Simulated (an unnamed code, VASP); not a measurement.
**Two plane-wave programs on Na2ZrO2**

```
Na Zr O
1.0
     1.60380    0.92596    8.90377
    -1.60380    0.92596    8.90377
     0.00000   -1.85191    8.90377
Na Zr O
2 1 2
Direct
  0.72538 0.72538 0.72538
  0.27462 0.27462 0.27462
  0.50000 0.50000 0.50000
  0.12017 0.12017 0.12017
  0.87983 0.87983 0.87983
```

Alike in both runs: functional PBE; k mesh 12 × 12 × 12; occupations gaussian, width 0.1 eV; no spin polarisation.

The unnamed code relaxed the structure, and its values are those at the end. VASP's run is a single point on that final structure, the one shown.

|  | VASP | unnamed code |
| --- | --- | --- |
| version | VASP 6.6.1 | unnamed code |
| potentials or method | VASP PAW PBE potentials, release 64 (Na_pv, Zr_sv, O) | scalar-relativistic, plane waves, PAW |
| plane-wave cutoff (eV) | 520 | 420 |
| valence electrons in the cell | 38 | 42 |

```tsv
	VASP	unnamed code	unnamed code less VASP
gap on the k mesh at the Fermi level (eV)	none	none	-
pressure (GPa)	0.1	0.0	-0.11
rms of the force components (eV/Å)	0.009	0.000	-0.0091
```

A gap of «none» marks a metal or a gap that the smearing closes. With one functional, cell and mesh, what is left measures potentials, basis and numerics. VASP's potentials hold 38 valence electrons a cell and the unnamed code's 42, so a difference there can come from the potentials and not from the codes.

Time and hardware:

- unnamed code: 111 s of wall time on 1 thread of an Arm Neoverse V1, started by `dft run input.yaml --threads 1 --pin off --max-ram 2560MiB --backend cpu --events-out ev --progress --plain --runs-dir out`.

Each run was timed once on a shared host, so it is rough. The unnamed code's time covers its whole relaxation, of 6 steps. The unnamed code was a development build.
